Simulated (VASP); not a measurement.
# WSe2 in VASP: notebook

Runs on WSe2. Level: r2SCAN. Tasks: single point.

All numbers are computed with VASP 6.6.1; they aren't measurements. Logs are shortened: lines on timing, memory, paths and dates and some standing lists are left out, and cuts for length are marked.

## Step 1: The cell of the first run

The cell holds a slab with vacuum, 3 atoms: a = 3.381 Å, b = 3.331 Å, c = 31.238 Å, α = 90.00°, β = 90.00°, γ = 120.49°.

## Step 2: Single point, r2SCAN (uniaxial x strain +2.0%)

Input file POSCAR:

```
WSe2
1.0
    3.3807107103      0.0000000000      0.0000000000
   -1.6903553552      2.8703738804      0.0000000000
    0.0000000000      0.0000000000     31.2377754424
W Se
1 2
Direct
    0.3325257324      0.6650514648      0.2881127056
    0.6670704671      0.3341409343      0.3409099969
    0.6670704671      0.3341409343      0.2353154143
```

Input file INCAR.step1:

```
PREC = Accurate ; ENCUT = 440
ISMEAR = 0 ; SIGMA = 0.01
LREAL = F ; LASPH = T
NELM = 120 ; LDIPOL = T
IDIPOL = 3 ; DIPOL = 0.5 0.5 0.288
NBANDS = 20 ; GGA = PE
ALGO = Normal ; EDIFF = 1E-5
LWAVE = T ; LCHARG = F
GGA_COMPAT = F ; NELMDL = -8
```

Input file INCAR.step2:

```
PREC = Accurate ; ENCUT = 440
EDIFF = 1E-6 ; ISMEAR = 0
SIGMA = 0.01 ; LREAL = F
LASPH = T ; NELM = 120
ALGO = Normal ; ISIF = 2
LWAVE = F ; LCHARG = F
LDIPOL = T ; IDIPOL = 3
DIPOL = 0.5 0.5 0.288 ; METAGGA = R2SCAN
LMIXTAU = T ; NBANDS = 20
ISTART = 1 ; GGA_COMPAT = F
```

Input file KPOINTS:

```
Automatic mesh
0
Gamma
  12 12 1
```

Potentials or basis: VASP PAW PBE potentials, release 64 (W_sv, Se).

Run with:

```bash
cat potpaw_PBE.64/W_sv/POTCAR potpaw_PBE.64/Se/POTCAR > POTCAR
cp INCAR.step1 INCAR
mpirun -np 1 vasp_std > vasp.out
cp INCAR.step2 INCAR
mpirun -np 1 vasp_std > vasp.out
```

OUTCAR:

```text
PREC = Accurate
   ENCUT = 440
   EDIFF = 1E-6
   ISMEAR = 0
   LREAL = F
   LASPH = T
   NELM = 120
   ISIF = 2
   METAGGA = R2SCAN
   ISTART = 1

 ion  position               nearest neighbor table
   1  0.333  0.665  0.288-   2 2.53   3 2.53   2 2.55   3 2.55   2 2.55   3 2.55
   2  0.667  0.334  0.341-   1 2.53   1 2.55   1 2.55
   3  0.667  0.334  0.235-   1 2.53   1 2.55   1 2.55

  Warning from LATTYP: Monoclinic adjustment (A1->A3, A2->A1, A3->A2)!
  LATTYP: Found a base centered orthorhombic cell.
 ALAT       =     3.3807107103
 B/A-ratio  =     1.6980890271
 C/A-ratio  =     9.2400025081

  Lattice vectors:

 A1 = (   1.6903553552,  -2.8703738804,   0.0000000000)
 A2 = (   1.6903553551,   2.8703738804,   0.0000000000)
 A3 = (   0.0000000000,   0.0000000000,  31.2377754424)

Analysis of symmetry for initial positions (statically):
=====================================================================
 Subroutine PRICEL returns:
 Original cell was already a primitive cell.

 Routine SETGRP: Setting up the symmetry group for a
 base centered orthorhombic supercell.

 Subroutine GETGRP returns: Found  4 space group operations
 (whereof  2 operations were pure point group operations)
 out of a pool of  8 trial point group operations.

The static configuration has the point symmetry C_1h.
 The point group associated with its full space group is C_2v.

Analysis of symmetry for dynamics (positions and initial velocities):
=====================================================================
 Subroutine PRICEL returns:
 Original cell was already a primitive cell.

 Routine SETGRP: Setting up the symmetry group for a
 base centered orthorhombic supercell.

 Subroutine GETGRP returns: Found  4 space group operations
 (whereof  2 operations were pure point group operations)
 out of a pool of  8 trial point group operations.

The dynamic configuration has the point symmetry C_1h.
 The point group associated with its full space group is C_2v.

 Subroutine INISYM returns: Found  4 space group operations
 (whereof  2 operations are pure point group operations),
 and found     1 'primitive' translations

----------------------------------------------------------------------------------------

                                     Primitive cell

  volume of cell :     303.1284

  direct lattice vectors                    reciprocal lattice vectors
     3.380710710  0.000000000  0.000000000     0.295795791  0.174193335  0.000000000
    -1.690355355  2.870373880  0.000000000     0.000000000  0.348386671  0.000000000
     0.000000000  0.000000000 31.237775442     0.000000000  0.000000000  0.032012523
[... 94 lines left out ...]
   POTIM  = 0.5000    time-step for ionic-motion
   TEBEG  =    0.0;   TEEND  =   0.0 temperature during run
   PSTRESS=    0.0 pullay stress
   NELECT =      26.0000    total number of electrons
   NUPDOWN=      -1.0000    fix difference up-down
   EMIN   =  10.00;   EMAX   =-10.00  energy-range for DOS
   EFERMI =   0.00;   METHOD = LEGACY
   ISMEAR =     0;   SIGMA  =   0.01  broadening in eV -4-tet -1-fermi 0-gaus
   EFERMI_NEDOS =   21; number of points for ismear=-14 and -15
   IALGO  =     38    algorithm
   IMIX   =      4    mixing-type and parameters
     AMIX     =   0.40;   BMIX     =  1.00
     AMIX_MAG =   1.60;   BMIX_MAG =  1.00
  volume/ion in A,a.u.               =     101.04       681.87
  Fermi-wavevector in a.u.,A,eV,Ry     =   0.721978  1.364340  7.092060  0.521252
  Thomas-Fermi vector in A             =   1.811823
   LORBIT       =      0    0 simple, 1 ext, 2 COOP (PROOUT), +10 PAW based schemes
   METAGGA = R2SCAN    functional components
   LHFCALC =     F    Hartree Fock is set to
   AEXX    =    0.0000 exact exchange contribution
   IVDW    =     0    specifies the selected vdW correction
   LEPSILON=     F    determine dielectric tensor
   LRPA    =     F    only Hartree local field effects (RPA)
 non-spin polarized calculation
 Gauss-broadening in eV      SIGMA  =   0.01
  energy-cutoff  :      440.00
  volume of cell :      303.13
 maximum number of plane-waves:      6384
   NGX = 11   NGY = 11   NGZ =107

 dipolmoment           0.000000      0.000000     -0.000000 electrons x Angstroem

 number of electron      25.9999998 magnetization

 dipolmoment           0.000000      0.000000      0.000000 electrons x Angstroem

 Free energy of the ion-electron system (eV)
  ---------------------------------------------------
  ext. energy  EPLUGINS =         0.00000000
  ---------------------------------------------------
  free energy    TOTEN  =       -81.73701792 eV

  energy without entropy =      -81.73701792  energy(sigma->0) =      -81.73701792

 E-fermi :  -2.9109     XC(G=0):  -2.5436

 val. band max:       -3.1410994508   @ k =   0.3333   0.3333   0.0000
 cond. band min:      -1.6237605920   @ k =   0.3333   0.3333   0.0000
 fundamental gap:      1.5173388587
 Fermi energy:        -2.9109238341

 k-point     1 :       0.0000    0.0000    0.0000
  band No.  band energies     occupation
      1     -79.1736      2.00000
      2     -42.7286      2.00000
      3     -42.6730      2.00000
      4     -42.6419      2.00000
      5     -18.4395      2.00000
      6     -17.0604      2.00000
[... 541 lines left out ...]
     19       5.3268      0.00000
     20       5.7458      0.00000

 [... further k-points ...]

------------------------ aborting loop because EDIFF is reached ----------------------------------------

 vacuum level on the upper side and lower side of the slab       (xc-potential included)         0.000         0.002

  FORCE on cell =-STRESS in cart. coord.  units (eV):
  Direction    XX          YY          ZZ          XY          YZ          ZX
  --------------------------------------------------------------------------------------
  -------------------------------------------------------------------------------------
  Total       -1.3484299     -0.2239951      0.1196609      0.0000000      0.0000000      0.0000000
  in kB       -7.1270924     -1.1839203      0.6324645      0.0000000      0.0000000      0.0000000
  external PRESSURE =      -2.5595160 kB  Pullay stress =       0.0000000 kB

 VOLUME and BASIS-vectors are now :
 -----------------------------------------------------------------------------
  energy-cutoff  :      440.00
  volume of cell :      303.13
      direct lattice vectors                 reciprocal lattice vectors
     3.380710710  0.000000000  0.000000000     0.295795791  0.174193335  0.000000000
    -1.690355355  2.870373880  0.000000000     0.000000000  0.348386671  0.000000000
     0.000000000  0.000000000 31.237775442     0.000000000  0.000000000  0.032012523

 POSITION                                       TOTAL-FORCE (eV/Angst)
 -----------------------------------------------------------------------------------
     -0.00000      1.90895      9.00000         0.000000     -0.002204      0.000000
      1.69036      0.95911     10.64927        -0.000000      0.001102      0.042701
      1.69036      0.95911      7.35073        -0.000000      0.001102     -0.042701
 -----------------------------------------------------------------------------------
    total drift:                                0.000001      0.000052     -0.000019

  FREE ENERGIE OF THE ION-ELECTRON SYSTEM (eV)
  ---------------------------------------------------
  free  energy   TOTEN  =       -81.7370179248 eV

  energy  without entropy=      -81.7370179248  energy(sigma->0) =      -81.73701792

 vacuum level on the upper side and lower side of the slab         2.233         2.234
```

OSZICAR.step1:

```text
N       E                     dE             d eps       ncg     rms          rms(c)
DAV:   1     0.164571403838E+03    0.16457E+03   -0.11769E+04  2080   0.845E+02
DAV:   2    -0.630270390178E+01   -0.17087E+03   -0.16591E+03  2432   0.198E+02
DAV:   3    -0.224008212286E+02   -0.16098E+02   -0.16032E+02  2460   0.612E+01
[... 14 lines left out ...]
DAV:  18    -0.216050687686E+02   -0.68711E-04   -0.90754E-06  1672   0.136E-02    0.604E-03
DAV:  19    -0.216051440789E+02   -0.75310E-04   -0.42570E-06  1748   0.656E-03    0.359E-03
DAV:  20    -0.216051792491E+02   -0.35170E-04   -0.74078E-07  1536   0.333E-03    0.114E-03
DAV:  21    -0.216051932485E+02   -0.13999E-04   -0.42322E-07  1540   0.183E-03    0.828E-04
DAV:  22    -0.216052007301E+02   -0.74816E-05   -0.27680E-07  1408   0.158E-03
   1 F= -.21605201E+02 E0= -.21605201E+02  d E =-.629633E-93
```

Run time: 16 min. Hardware: 1 thread of Oxide Virtual Turin-like, shared host; peak memory 0.47 GiB.

Results:

```yaml
Free_energy: -81.7370 eV
Largest_force: 0.043 eV/Å
Band_gap_on_the_k_mesh: 1.52 eV
```

Forces on the atoms (eV/Å):
```
W    0.000 -0.002  0.000
Se   0.000  0.001  0.043
Se   0.000  0.001 -0.043
```

Caveat: the cell differs from its parent crystal (uniaxial x strain +2.0%); the PAW data sets were made with another functional, which shifts forces and pressure a little; spin-orbit coupling is left out, which moves the levels of the heavy elements.

## Step 3: Single point, r2SCAN (uniaxial x strain +3.0%)

Input file POSCAR:

```
WSe2
1.0
    3.4138549330      0.0000000000      0.0000000000
   -1.7069274665      2.8703738804      0.0000000000
    0.0000000000      0.0000000000     31.2377754424
W Se
1 2
Direct
    0.3321180005      0.6642360009      0.2881127056
    0.6672743331      0.3345486662      0.3407266377
    0.6672743331      0.3345486662      0.2354987735
```

Input file INCAR.step1:

```
PREC = Accurate
ENCUT = 440
ISMEAR = 0
SIGMA = 0.01
LREAL = False
LASPH = True
NELM = 120
LDIPOL = True
IDIPOL = 3
DIPOL = 0.5 0.5 0.288
NBANDS = 20
GGA = PE
ALGO = Normal
EDIFF = 1E-5
LWAVE = True
LCHARG = False
GGA_COMPAT = False
NELMDL = -8
```

Input file INCAR.step2:

```
PREC = Accurate
ENCUT = 440
EDIFF = 1E-6
ISMEAR = 0
SIGMA = 0.01
LREAL = False
LASPH = True
NELM = 120
ALGO = Normal
ISIF = 2
LWAVE = False
LCHARG = False
LDIPOL = True
IDIPOL = 3
DIPOL = 0.5 0.5 0.288
METAGGA = R2SCAN
LMIXTAU = True
NBANDS = 20
ISTART = 1
GGA_COMPAT = False
```

Input file KPOINTS:

```
regular mesh
0
Gamma
  12 12 1
```

Potentials or basis: VASP PAW PBE potentials, release 64 (W_sv, Se).

Run with:

```bash
cat potpaw_PBE.64/W_sv/POTCAR potpaw_PBE.64/Se/POTCAR > POTCAR
cp INCAR.step1 INCAR
mpirun -np 1 vasp_std > vasp.out
cp INCAR.step2 INCAR
mpirun -np 1 vasp_std > vasp.out
```

Wall time 16 min (1 thread of Oxide Virtual Turin-like, shared host); peak memory 0.46 GiB.

Results (log left out):

```yaml
Free_energy: -81.7203 eV
Largest_force: 0.042 eV/Å
Band_gap_on_the_k_mesh: 1.46 eV
```

Forces on the atoms (eV/Å):
```
W    0.000 -0.003  0.000
Se   0.000  0.001  0.042
Se   0.000  0.001 -0.042
```

Levels at points of the mesh, in eV from the valence-band top:
| k point | band 11 | band 12 | band 13 | band 14 | band 15 | band 16 |
| --- | --- | --- | --- | --- | --- | --- |
| (0.00, 0.00, 0.00) | -1.59 | -1.39 | -0.08 | 2.90 | 3.05 | 3.06 |
| (0.50, 0.00, 0.00) | -2.10 | -1.12 | -1.00 | 2.27 | 2.77 | 4.05 |
| (0.00, 0.50, 0.00) | -2.00 | -1.44 | -0.86 | 2.36 | 2.79 | 3.97 |

Caveat: the cell differs from its parent crystal (uniaxial x strain +3.0%); the PAW data sets were made with another functional, which shifts forces and pressure a little; spin-orbit coupling is left out, which moves the levels of the heavy elements.
